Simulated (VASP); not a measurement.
# In2C (P1) in VASP: relaxation of cell and atoms with PBE

Aim: the relaxation of cell and atoms of In2C with PBE.

All numbers are computed with VASP 6.6.1; they aren't measurements. Logs are shortened: lines on timing, memory, paths and dates and some standing lists are left out, and cuts for length are marked.

## (1) The cell of the first run

The typed cell holds 6 atoms: a = 3.600 Å, b = 5.053 Å, c = 6.329 Å, α = 90.14°, β = 90.36°, γ = 86.67°.

## (2) Relaxation of cell and atoms, PBE

File INCAR:

```
ALGO = Normal
EDIFF = 1E-6
EDIFFG = -0.025
ENCUT = 600
GGA = PE
IBRION = 2
ISIF = 3
ISMEAR = 0
LASPH = True
LCHARG = False
LREAL = False
LWAVE = False
NELM = 100
NSW = 80
PREC = Accurate
SIGMA = 0.2
```

File KPOINTS:

```
k-points
0
Gamma
  6 4 4
```

File POSCAR:

```
In2C
1.0
   -3.5983952425      0.0112843991     -0.1044692796
   -0.1469130978      0.0060348737     -5.0508451592
    0.0195451527     -6.3284962546      0.0074328761
In C
4 2
Direct
    1.0153528419      0.2707831362      0.6681628907
    0.5243031168      0.2253885277      0.1697796847
    0.5015621987      0.7327473103      0.8185012049
    0.9936049426      0.7600049735      0.3308953450
    0.0011808494      0.0099155582      0.0176924422
    0.4639960505      1.0011604940      0.4949684326
```

Potentials or basis: VASP PAW PBE potentials, release 64 (In_d, C).

Launch:

```console
cat potpaw_PBE.64/In_d/POTCAR potpaw_PBE.64/C/POTCAR > POTCAR
mpirun -np 1 vasp_std > vasp.out
```

OUTCAR:

```text
EDIFF = 1E-6
   EDIFFG = -0.025
   ENCUT = 600
   GGA = PE
   IBRION = 2
   ISIF = 3
   ISMEAR = 0
   LASPH = True
   LREAL = False
   NELM = 100
   NSW = 80
   PREC = Accurate

 ion  position               nearest neighbor table
   1  0.015  0.271  0.668-   6 2.33   5 2.58   6 2.70   3 3.05   3 3.14   4 3.27   3 3.29   4 3.35
                             3 3.51   2 3.62   2 3.66   2 3.66   2 3.66
   2  0.524  0.225  0.170-   5 2.20   6 2.37   5 2.42   4 2.99   4 3.28   3 3.34   4 3.38   3 3.39
                             4 3.42   1 3.62   1 3.66   1 3.66   1 3.66
   3  0.502  0.733  0.819-   6 2.46   5 2.55   5 2.65   1 3.05   1 3.14   1 3.29   2 3.34   2 3.39
                             1 3.51   4 3.57   4 3.58   4 3.69   4 3.73
   4  0.994  0.760  0.331-   5 2.35   6 2.38   6 2.44   2 2.99   1 3.27   2 3.28   1 3.35   2 3.38
                             2 3.42   3 3.57   3 3.58   3 3.69   3 3.73
   5  0.001  0.010  0.018-   2 2.20   4 2.35   2 2.42   3 2.55   1 2.58   3 2.65
   6  0.464  0.001  0.495-   1 2.33   2 2.37   4 2.38   4 2.44   3 2.46   1 2.70

  LATTYP: Found a triclinic cell.
 ALAT       =     3.5999290950
 B/A-ratio  =     1.6754588459
 C/A-ratio  =     1.7579598471
 COS(alpha) =     0.0016744644
 COS(beta)  =     0.0062557865
 COS(gamma) =     0.5481997785

  Lattice vectors:

 A1 = (  -3.5983952425,   0.0112843991,  -0.1044692796)
 A2 = (  -3.4514821447,   0.0052495254,   4.9463758796)
 A3 = (  -0.0195451527,   6.3284962546,  -0.0074328761)

Analysis of symmetry for initial positions (statically):
=====================================================================
 Subroutine PRICEL returns:
 Original cell was already a primitive cell.

 Routine SETGRP: Setting up the symmetry group for a
 triclinic supercell.

 Subroutine GETGRP returns: Found  1 space group operations
 (whereof  1 operations were pure point group operations)
 out of a pool of  2 trial point group operations.

The static configuration has the point symmetry C_1 .

Analysis of symmetry for dynamics (positions and initial velocities):
=====================================================================
 Subroutine PRICEL returns:
 Original cell was already a primitive cell.

 Routine SETGRP: Setting up the symmetry group for a
 triclinic supercell.

 Subroutine GETGRP returns: Found  1 space group operations
 (whereof  1 operations were pure point group operations)
 out of a pool of  2 trial point group operations.

The dynamic configuration has the point symmetry C_1 .

 Subroutine INISYM returns: Found  1 space group operations
 (whereof  1 operations are pure point group operations),
 and found     1 'primitive' translations

----------------------------------------------------------------------------------------

                                     Primitive cell

  volume of cell :     114.9216

  direct lattice vectors                    reciprocal lattice vectors
    -3.598395243  0.011284399 -0.104469280    -0.278139167 -0.000849514  0.008089173
    -0.146913098  0.006034874 -5.050845159     0.005752177 -0.000214969 -0.198154237
     0.019545153 -6.328496255  0.007432876    -0.000490467 -0.158017141 -0.000174537

  length of vectors
     3.599929095  5.052984930  6.328530801     0.278258069  0.198237825  0.158017998

  position of ions in fractional coordinates (direct lattice)
     0.015352842  0.270783136  0.668162891
     0.524303117  0.225388528  0.169779685
     0.501562199  0.732747310  0.818501205
     0.993604943  0.760004974  0.330895345
     0.001180849  0.009915558  0.017692442
     0.463996051  0.001160494  0.494968433

  ion indices of the primitive-cell ions
   primitive index   ion index
                 1           1
                 2           2
                 3           3
                 4           4
                 5           5
                 6           6

----------------------------------------------------------------------------------------

 KPOINTS: k-points

Automatic generation of k-mesh.
 Grid dimensions read from file:
 generate k-points for:    6    4    4

 Generating k-lattice:

  Cartesian coordinates                     Fractional coordinates (reciprocal lattice)
    -0.046356528 -0.000141586  0.001348195     0.166666667 -0.000000000  0.000000000
     0.001438044 -0.000053742 -0.049538559     0.000000000  0.250000000  0.000000000
    -0.000122617 -0.039504285 -0.000043634    -0.000000000  0.000000000  0.250000000

  Length of vectors
     0.046376345  0.049559456  0.039504500

  Shift w.r.t. Gamma in fractional coordinates (k-lattice)
     0.000000000  0.000000000  0.000000000

 Subroutine IBZKPT returns following result:
 ===========================================

 Found     52 irreducible k-points:

 Following reciprocal coordinates:
            Coordinates               Weight
  0.000000  0.000000  0.000000      1.000000
  0.166667  0.000000  0.000000      2.000000
  0.333333  0.000000 -0.000000      2.000000
  0.500000  0.000000 -0.000000      1.000000
  0.000000  0.250000  0.000000      2.000000
  0.166667  0.250000 -0.000000      2.000000
[... 16 lines left out ...]
  0.333333  0.250000  0.250000      2.000000
  0.500000  0.250000  0.250000      2.000000
 [... further k-points ...]
   k-points           NKPTS =     52   k-points in BZ     NKDIM =     52   number of bands    NBANDS=     36
   number of dos      NEDOS =    301   number of ions     NIONS =      6
   total plane-waves  NPLWV =  64800
   dimension x,y,z NGX =    30 NGY =   40 NGZ =   54
   dimension x,y,z NGXF=    60 NGYF=   80 NGZF=  108
   ions per type =               4   2
   NGX,Y,Z   is equivalent  to a cutoff of  13.85, 13.16, 14.19 a.u.
   NGXF,Y,Z  is equivalent  to a cutoff of  27.71, 26.32, 28.37 a.u.
 SYSTEM =  unknown system
   PREC   = accura    normal or accurate (medium, high low for compatibility)
   ISTART =      0    job   : 0-new  1-cont  2-samecut
   ICHARG =      2    charge: 1-file 2-atom 10-const
   ISPIN  =      1    spin polarized calculation?
   LNONCOLLINEAR =      F non collinear calculations
   LSORBIT =      F    spin-orbit coupling
   LASPH  =      T    aspherical Exc in radial PAW
   ENCUT  =  600.0 eV  44.10 Ry    6.64 a.u.   7.19 10.09 12.64*2*pi/ulx,y,z
   NELM   =    100;   NELMIN=  2; NELMDL= -5     # of ELM steps
   EDIFF  = 0.1E-05   stopping-criterion for ELM
   LREAL  =      F    real-space projection
   EDIFFG = -.3E-01   stopping-criterion for IOM
   NSW    =     80    number of steps for IOM
   IBRION =      2    ionic relax: 0-MD 1-quasi-New 2-CG
   NFREE  =      1    steps in history (QN), initial steepest desc. (CG)
   ISIF   =      3    stress and relaxation
   ISYM   =      2    0-nonsym 1-usesym 2-fastsym
   POTIM  = 0.5000    time-step for ionic-motion
   TEBEG  =    0.0;   TEEND  =   0.0 temperature during run
   PSTRESS=    0.0 pullay stress
   NELECT =      60.0000    total number of electrons
   NUPDOWN=      -1.0000    fix difference up-down
   EMIN   =  10.00;   EMAX   =-10.00  energy-range for DOS
   EFERMI =   0.00;   METHOD = LEGACY
   ISMEAR =     0;   SIGMA  =   0.20  broadening in eV -4-tet -1-fermi 0-gaus
   EFERMI_NEDOS =   21; number of points for ismear=-14 and -15
   IALGO  =     38    algorithm
   IMIX   =      4    mixing-type and parameters
     AMIX     =   0.40;   BMIX     =  1.00
     AMIX_MAG =   1.60;   BMIX_MAG =  1.00
  volume/ion in A,a.u.               =      19.15       129.25
  Fermi-wavevector in a.u.,A,eV,Ry     =   1.318230  2.491094 23.643269  1.737731
  Thomas-Fermi vector in A             =   2.448215
   LORBIT       =      0    0 simple, 1 ext, 2 COOP (PROOUT), +10 PAW based schemes
   GGA     = PE    functional components
   LHFCALC =     F    Hartree Fock is set to
   AEXX    =    0.0000 exact exchange contribution
   IVDW    =     0    specifies the selected vdW correction
   LEPSILON=     F    determine dielectric tensor
   LRPA    =     F    only Hartree local field effects (RPA)
 conjugate gradient relaxation of ions
 non-spin polarized calculation
 Gauss-broadening in eV      SIGMA  =   0.20
  energy-cutoff  :      600.00
  volume of cell :      114.92
 maximum number of plane-waves:      3850
 NGX is ok and might be reduce to    30
   NGX = 15   NGY = 21   NGZ = 25

--------------------------------------- Ionic step        1  -------------------------------------------

 number of electron      59.9999999 magnetization

 Free energy of the ion-electron system (eV)
  ---------------------------------------------------
  ext. energy  EPLUGINS =         0.00000000
  ---------------------------------------------------
  free energy    TOTEN  =       -23.02434343 eV

  energy without entropy =      -22.99412420  energy(sigma->0) =      -23.00923381

------------------------ aborting loop because EDIFF is reached ----------------------------------------

  FORCE on cell =-STRESS in cart. coord.  units (eV):
  Direction    XX          YY          ZZ          XY          YZ          ZX
  --------------------------------------------------------------------------------------
  -------------------------------------------------------------------------------------
  Total       -0.6277040     -2.1907663     -0.5497321      0.2960074     -0.2822773     -2.6496414
  in kB       -8.7511205    -30.5425155     -7.6640770      4.1267805     -3.9353623    -36.9399118
  external PRESSURE =     -15.6525710 kB  Pullay stress =       0.0000000 kB
[... 101 lines left out ...]
  FREE ENERGIE OF THE ION-ELECTRON SYSTEM (eV)
  ---------------------------------------------------
  free  energy   TOTEN  =       -23.3668539772 eV

  energy  without entropy=      -23.3361477860  energy(sigma->0) =      -23.35150088

[... ionic steps 4 to 13 ...]

--------------------------------------- Ionic step       14  -------------------------------------------

 number of electron      60.0000010 magnetization

------------------------ aborting loop because EDIFF is reached ----------------------------------------
[... 75 lines left out ...]
--------------------------------------- Ionic step       16  -------------------------------------------

 number of electron      60.0000011 magnetization

 Free energy of the ion-electron system (eV)
  ---------------------------------------------------
  ext. energy  EPLUGINS =         0.00000000
  ---------------------------------------------------
  free energy    TOTEN  =       -23.45018418 eV

  energy without entropy =      -23.42125917  energy(sigma->0) =      -23.43572167

 E-fermi :   7.9959     XC(G=0): -10.8384

 val. band max:        7.9763445383   @ k =   0.0000   0.0000   0.0000
 cond. band min:       8.0316981790   @ k =   0.1667   0.5000   0.5000
 fundamental gap:      0.0553536407
 Fermi energy:         7.9959245540

 k-point     1 :       0.0000    0.0000    0.0000
  band No.  band energies     occupation
      1      -6.8839      2.00000
      2      -6.5989      2.00000
      3      -6.5764      2.00000
      4      -6.5485      2.00000
      5      -6.4562      2.00000
      6      -6.4502      2.00000
[... 925 lines left out ...]
     35      11.4724      0.00000
     36      11.4855      0.00000

 [... further k-points ...]

------------------------ aborting loop because EDIFF is reached ----------------------------------------

  FORCE on cell =-STRESS in cart. coord.  units (eV):
  Direction    XX          YY          ZZ          XY          YZ          ZX
  --------------------------------------------------------------------------------------
  -------------------------------------------------------------------------------------
  Total        0.0262429      0.0118475      0.0158665      0.0087587      0.0164565     -0.0020916
  in kB        0.3822325      0.1725612      0.2310979      0.1275716      0.2396911     -0.0304646
  external PRESSURE =       0.2619639 kB  Pullay stress =       0.0000000 kB
[... 21 lines left out ...]
  FREE ENERGIE OF THE ION-ELECTRON SYSTEM (eV)
  ---------------------------------------------------
  free  energy   TOTEN  =       -23.4501841754 eV

  energy  without entropy=      -23.4212591651  energy(sigma->0) =      -23.43572167

 reached required accuracy - stopping structural energy minimisation
```

Run time: 20 min. Hardware: 1 thread of Intel Xeon 6975P-C (Granite Rapids), shared host; peak memory 0.39 GiB.

Results:

| Property | Result |
| --- | --- |
| Free energy | -23.4502 eV |
| Relaxed volume | 18.33 Å³/atom |
| Relaxed cell | a = 3.551 Å, b = 5.011 Å, c = 6.182 Å, α = 90.11°, β = 90.02°, γ = 90.08° |
| Space group after relaxing (to 0.1 Å) | P-3m1 (No. 164) |
| Energy gained by relaxing | 71.0 meV/atom |
| Ionic steps | 16 |
| Pressure after relaxing | 0.0 GPa |
| Largest force after relaxing | 0.019 eV/Å |
| Band gap on the k mesh | zero (bands 30 and 31 overlap by 1.39 eV) |

Forces in eV/Å, atoms in the order of the input:
```
In   0.006  0.013 -0.013
In   0.005  0.000  0.008
In  -0.013 -0.007 -0.003
In   0.002 -0.012  0.003
C    0.006 -0.005  0.008
C   -0.006  0.012 -0.004
```

The path:
```
step  energy change (eV)  largest force (eV/Å)  pressure (GPa)  volume (Å³)
   1              0.0000                1.2416           -1.57       114.92
   2             -0.2848                0.6496           -0.63       111.78
   3             -0.3425                0.5753            0.77       109.59
   4             -0.3996                0.3145           -0.26       110.57
   5             -0.4076                0.2421           -0.69       111.13
   6             -0.4175                0.1563            0.40       109.70
   7             -0.4175                0.1562            0.38       109.70
   8             -0.4216                0.0828            0.00       110.13
   9             -0.4219                0.0922           -0.13       110.27
  10             -0.4234                0.0693           -0.01       110.07
  11             -0.4241                0.0607            0.14       109.85
  12             -0.4252                0.0365           -0.09       110.14
  13             -0.4252                0.0418           -0.18       110.24
  14             -0.4256                0.0399            0.10       109.88
  15             -0.4257                0.0264            0.03       109.98
  16             -0.4258                0.0194            0.03       110.00
```

Final structure:
```cif
data_structure
_symmetry_space_group_name_H-M 'P 1'
_symmetry_Int_Tables_number 1
_cell_length_a 3.5513
_cell_length_b 5.0107
_cell_length_c 6.1817
_cell_angle_alpha 90.114
_cell_angle_beta 90.023
_cell_angle_gamma 90.078
_cell_volume 110.00
loop_
_atom_site_label
_atom_site_type_symbol
_atom_site_fract_x
_atom_site_fract_y
_atom_site_fract_z
_atom_site_occupancy
In1 In 0.00063 0.24687 0.66777 1
In2 In 0.50110 0.24780 0.16754 1
In3 In 0.49873 0.75235 0.83240 1
In4 In 0.99956 0.75283 0.33212 1
C1 C 0.00024 0.00040 0.99996 1
C2 C 0.49974 0.99976 0.50021 1
```

Caveat: spin-orbit coupling is left out, which moves the levels of the heavy elements.

The gap in the log of VASP goes by the Fermi energy; the results here count the filled bands.